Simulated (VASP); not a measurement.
# La (Im-3m) in VASP: further runs

The runs below take La through relaxation of cell and atoms, single point, with LDA.

Everything below comes from runs of VASP 6.6.1. Logs are shortened: lines on timing, memory, paths and dates and some standing lists are left out, and cuts for length are marked.

## (1) The cell of the first run

The structure is cubic, space group Im-3m (No. 229). The conventional cell has a = 4.017 Å, b = 4.017 Å, c = 4.017 Å, α = 90.00°, β = 90.00°, γ = 90.00°. Within 4.6 Å of La (site symmetry m-3m) lie 14 La at 3.48 to 4.02 Å.

This isn't the form of La at room conditions, which is double hcp.

## (2) Relaxation of cell and atoms, LDA

Input file INCAR:

```
  PREC = Accurate
  ENCUT = 500
  EDIFF = 1E-7
  ISMEAR = -1
  SIGMA = 0.1
  LREAL = F
  LASPH = T
  NELM = 200
  ALGO = Normal
  ISIF = 3
  LWAVE = F
  LCHARG = F
  GGA = CA
  IBRION = 2
  NSW = 60
  EDIFFG = -0.005
  GGA_COMPAT = F
  NELMIN = 4
  LMAXMIX = 6
```

Input file KPOINTS:

```
regular mesh
0
Gamma
  17 17 17
```

Input file POSCAR:

```
La
1.0
   -2.0084641287      2.0084641287      2.0084641287
    2.0084641287     -2.0084641287      2.0084641287
    2.0084641287      2.0084641287     -2.0084641287
La
1
Direct
    0.0000000000      0.0000000000      0.0000000000
```

Potentials or basis: VASP PAW LDA potentials, release 64 (La).

Command:

```bash
$ cat potpaw_LDA.64/La/POTCAR > POTCAR
$ mpirun -np 1 vasp_std > vasp.out
```

OUTCAR:

```text
PREC = Accurate
   ENCUT = 500
   EDIFF = 1E-7
   ISMEAR = -1
   LREAL = F
   LASPH = T
   NELM = 200
   ISIF = 3
   GGA = CA
   IBRION = 2
   NSW = 60
   EDIFFG = -0.005
   NELMIN = 4

 ion  position               nearest neighbor table
   1  0.000  0.000  0.000-

  LATTYP: Found a body centered cubic cell.
 ALAT       =     4.0169282574

  Lattice vectors:

 A1 = (  -2.0084641287,   2.0084641287,   2.0084641287)
 A2 = (   2.0084641287,  -2.0084641287,   2.0084641287)
 A3 = (   2.0084641287,   2.0084641287,  -2.0084641287)

Analysis of symmetry for initial positions (statically):
=====================================================================
 Subroutine PRICEL returns:
 Original cell was already a primitive cell.

 Routine SETGRP: Setting up the symmetry group for a
 body centered cubic supercell.

 Subroutine GETGRP returns: Found 48 space group operations
 (whereof 48 operations were pure point group operations)
 out of a pool of 48 trial point group operations.

The static configuration has the point symmetry O_h .

Analysis of symmetry for dynamics (positions and initial velocities):
=====================================================================
 Subroutine PRICEL returns:
 Original cell was already a primitive cell.

 Routine SETGRP: Setting up the symmetry group for a
 body centered cubic supercell.

 Subroutine GETGRP returns: Found 48 space group operations
 (whereof 48 operations were pure point group operations)
 out of a pool of 48 trial point group operations.

The dynamic configuration has the point symmetry O_h .

 Subroutine INISYM returns: Found 48 space group operations
 (whereof 48 operations are pure point group operations),
 and found     1 'primitive' translations

----------------------------------------------------------------------------------------

                                     Primitive cell

  volume of cell :      32.4080

  direct lattice vectors                    reciprocal lattice vectors
    -2.008464129  2.008464129  2.008464129     0.000000000  0.248946443  0.248946443
     2.008464129 -2.008464129  2.008464129     0.248946443  0.000000000  0.248946443
     2.008464129  2.008464129 -2.008464129     0.248946443  0.248946443  0.000000000

  length of vectors
     3.478761916  3.478761916  3.478761916     0.352063435  0.352063435  0.352063435

  position of ions in fractional coordinates (direct lattice)
     0.000000000  0.000000000  0.000000000

  ion indices of the primitive-cell ions
   primitive index   ion index
                 1           1

----------------------------------------------------------------------------------------

 KPOINTS: regular mesh

Automatic generation of k-mesh.
 Grid dimensions read from file:
 generate k-points for:   17   17   17

 Generating k-lattice:

  Cartesian coordinates                     Fractional coordinates (reciprocal lattice)
     0.000000000  0.014643908  0.014643908     0.058823529  0.000000000  0.000000000
     0.014643908  0.000000000  0.014643908     0.000000000  0.058823529  0.000000000
     0.014643908  0.014643908  0.000000000     0.000000000  0.000000000  0.058823529

  Length of vectors
     0.020709614  0.020709614  0.020709614

  Shift w.r.t. Gamma in fractional coordinates (k-lattice)
     0.000000000  0.000000000  0.000000000

 Subroutine IBZKPT returns following result:
 ===========================================

 Found    165 irreducible k-points:

 Following reciprocal coordinates:
            Coordinates               Weight
  0.000000  0.000000  0.000000      1.000000
  0.058824  0.000000  0.000000     12.000000
  0.117647  0.000000  0.000000     12.000000
  0.176471  0.000000  0.000000     12.000000
  0.235294  0.000000  0.000000     12.000000
  0.294118  0.000000  0.000000     12.000000
[... 16 lines left out ...]
  0.411765  0.117647  0.000000     48.000000
  0.176471  0.176471  0.000000     24.000000
 [... further k-points ...]
   k-points           NKPTS =    165   k-points in BZ     NKDIM =    165   number of bands    NBANDS=      9
   number of dos      NEDOS =    301   number of ions     NIONS =      1
   total plane-waves  NPLWV =  21952
   dimension x,y,z NGX =    28 NGY =   28 NGZ =   28
   dimension x,y,z NGXF=    56 NGYF=   56 NGZF=   56
   ions per type =               1
   NGX,Y,Z   is equivalent  to a cutoff of  13.38, 13.38, 13.38 a.u.
   NGXF,Y,Z  is equivalent  to a cutoff of  26.76, 26.76, 26.76 a.u.
 SYSTEM =  unknown system
   PREC   = accura    normal or accurate (medium, high low for compatibility)
   ISTART =      0    job   : 0-new  1-cont  2-samecut
   ICHARG =      2    charge: 1-file 2-atom 10-const
   ISPIN  =      1    spin polarized calculation?
   LNONCOLLINEAR =      F non collinear calculations
   LSORBIT =      F    spin-orbit coupling
   LASPH  =      T    aspherical Exc in radial PAW
   ENCUT  =  500.0 eV  36.75 Ry    6.06 a.u.   6.34  6.34  6.34*2*pi/ulx,y,z
   NELM   =    200;   NELMIN=  4; NELMDL= -5     # of ELM steps
   EDIFF  = 0.1E-06   stopping-criterion for ELM
   LREAL  =      F    real-space projection
   EDIFFG = -.5E-02   stopping-criterion for IOM
   NSW    =     60    number of steps for IOM
   IBRION =      2    ionic relax: 0-MD 1-quasi-New 2-CG
   NFREE  =      1    steps in history (QN), initial steepest desc. (CG)
   ISIF   =      3    stress and relaxation
   ISYM   =      2    0-nonsym 1-usesym 2-fastsym
   POTIM  = 0.5000    time-step for ionic-motion
   TEBEG  =    0.0;   TEEND  =   0.0 temperature during run
   PSTRESS=    0.0 pullay stress
   NELECT =      11.0000    total number of electrons
   NUPDOWN=      -1.0000    fix difference up-down
   EMIN   =  10.00;   EMAX   =-10.00  energy-range for DOS
   EFERMI =   0.00;   METHOD = LEGACY
   ISMEAR =    -1;   SIGMA  =   0.10  broadening in eV -4-tet -1-fermi 0-gaus
   EFERMI_NEDOS =   21; number of points for ismear=-14 and -15
   IALGO  =     38    algorithm
   IMIX   =      4    mixing-type and parameters
     AMIX     =   0.40;   BMIX     =  1.00
     AMIX_MAG =   1.60;   BMIX_MAG =  1.00
  volume/ion in A,a.u.               =      32.41       218.70
  Fermi-wavevector in a.u.,A,eV,Ry     =   1.141971  2.158012 17.743320  1.304097
  Thomas-Fermi vector in A             =   2.278670
   LORBIT       =      0    0 simple, 1 ext, 2 COOP (PROOUT), +10 PAW based schemes
   GGA     = CA    functional components
   LHFCALC =     F    Hartree Fock is set to
   AEXX    =    0.0000 exact exchange contribution
   IVDW    =     0    specifies the selected vdW correction
   LEPSILON=     F    determine dielectric tensor
   LRPA    =     F    only Hartree local field effects (RPA)
 conjugate gradient relaxation of ions
 non-spin polarized calculation
  energy-cutoff  :      500.00
  volume of cell :       32.41
 maximum number of plane-waves:       844
 NGX is ok and might be reduce to    28

--------------------------------------- Ionic step        1  -------------------------------------------

 number of electron      11.0000001 magnetization

 Free energy of the ion-electron system (eV)
  ---------------------------------------------------
  ext. energy  EPLUGINS =         0.00000000
  ---------------------------------------------------
  free energy    TOTEN  =        -5.47641129 eV

  energy without entropy =       -5.39550347  energy(sigma->0) =       -5.43595738

------------------------ aborting loop because EDIFF is reached ----------------------------------------

  FORCE on cell =-STRESS in cart. coord.  units (eV):
  Direction    XX          YY          ZZ          XY          YZ          ZX
  --------------------------------------------------------------------------------------
  -------------------------------------------------------------------------------------
  Total        0.1283716      0.1283716      0.1283716     -0.0000000     -0.0000000     -0.0000000
  in kB        6.3463959      6.3463959      6.3463959     -0.0000000     -0.0000000     -0.0000000
  external PRESSURE =       6.3463959 kB  Pullay stress =       0.0000000 kB
[... 55 lines left out ...]
  energy  without entropy=       -5.3961238381  energy(sigma->0) =       -5.43693162

--------------------------------------- Ionic step        3  -------------------------------------------

 number of electron      11.0000000 magnetization

 Free energy of the ion-electron system (eV)
  ---------------------------------------------------
  ext. energy  EPLUGINS =         0.00000000
  ---------------------------------------------------
  free energy    TOTEN  =        -5.47775690 eV

  energy without entropy =       -5.39605058  energy(sigma->0) =       -5.43690374

 E-fermi :   8.7798     XC(G=0): -10.2412

 val. band max:        8.7714183759   @ k =  -0.3529  -0.4706   0.0588
 cond. band min:       8.7798199455   @ k =   0.1765   0.1765   0.1176
 fundamental gap:      0.0084015695
 Fermi energy:         8.7798015120

 k-point     1 :       0.0000    0.0000    0.0000
  band No.  band energies     occupation
      1     -23.8389      2.00000
      2      -6.5328      2.00000
      3      -6.5328      2.00000
      4      -6.5328      2.00000
      5       5.7348      2.00000
      6      10.2865      0.00000
      7      10.2865      0.00000
      8      10.2865      0.00000
      9      10.3778      0.00000
[... 265 lines left out ...]
 k-point    24 :       0.1765    0.1765    0.0000
  band No.  band energies     occupation
      1     -23.6184      2.00000
      2      -7.8022      2.00000
      3      -6.9635      2.00000
      4      -6.6738      2.00000
      5       7.7212      1.99995
      6       8.8414      0.70156
      7       9.3364      0.00762
      8      10.3289      0.00000
      9      10.7261      0.00000

 [... further k-points ...]

------------------------ aborting loop because EDIFF is reached ----------------------------------------

  FORCE on cell =-STRESS in cart. coord.  units (eV):
  Direction    XX          YY          ZZ          XY          YZ          ZX
  --------------------------------------------------------------------------------------
  -------------------------------------------------------------------------------------
  Total       -0.0004888     -0.0004888     -0.0004888      0.0000000      0.0000000      0.0000000
  in kB       -0.0236643     -0.0236643     -0.0236643      0.0000000      0.0000000      0.0000000
  external PRESSURE =      -0.0236643 kB  Pullay stress =       0.0000000 kB
[... 16 lines left out ...]
  FREE ENERGIE OF THE ION-ELECTRON SYSTEM (eV)
  ---------------------------------------------------
  free  energy   TOTEN  =        -5.4777568975 eV

  energy  without entropy=       -5.3960505763  energy(sigma->0) =       -5.43690374

 reached required accuracy - stopping structural energy minimisation
```

It took 2.4 min on 1 thread of Intel Xeon 8481C, shared host; peak memory 0.21 GiB.

Results:

* Free energy: -5.4778 eV
* Relaxed volume: 33.09 Å³/atom
* Relaxed cell: a = 3.503 Å, b = 3.503 Å, c = 3.503 Å, α = 109.47°, β = 109.47°, γ = 109.47°
* Space group after relaxing (to 0.1 Å): Im-3m (No. 229)
* Energy gained by relaxing: 1.3 meV/atom
* Ionic steps: 3
* Pressure after relaxing: 0.0 GPa
* Band gap on the k mesh: zero (an odd number of electrons rules out a gap without spin polarisation)

Step by step:
```tsv
step	energy change (eV)	largest force (eV/Å)	pressure (GPa)	volume (Å³)
1	0.0000	0.0000	0.63	32.41
2	-0.0013	0.0000	0.07	33.01
3	-0.0013	0.0000	0.00	33.09
```

Final structure:
```
CELL_PARAMETERS angstrom
-2.02248 2.02248 2.02248
2.02248 -2.02248 2.02248
2.02248 2.02248 -2.02248
ATOMIC_POSITIONS crystal
La 0.00000 0.00000 0.00000
```

Levels at points of the mesh, in eV from the Fermi level:
```csv
k point,band 1,band 2,band 3,band 4,band 5,band 6,band 7,band 8,band 9
"(0.00, 0.00, 0.00)",-32.62,-15.31,-15.31,-15.31,-3.05,1.51,1.51,1.51,1.60
```

Caveat: spin-orbit coupling is left out, which moves the levels of the heavy elements.

(Part 1 of 2 ends here.)
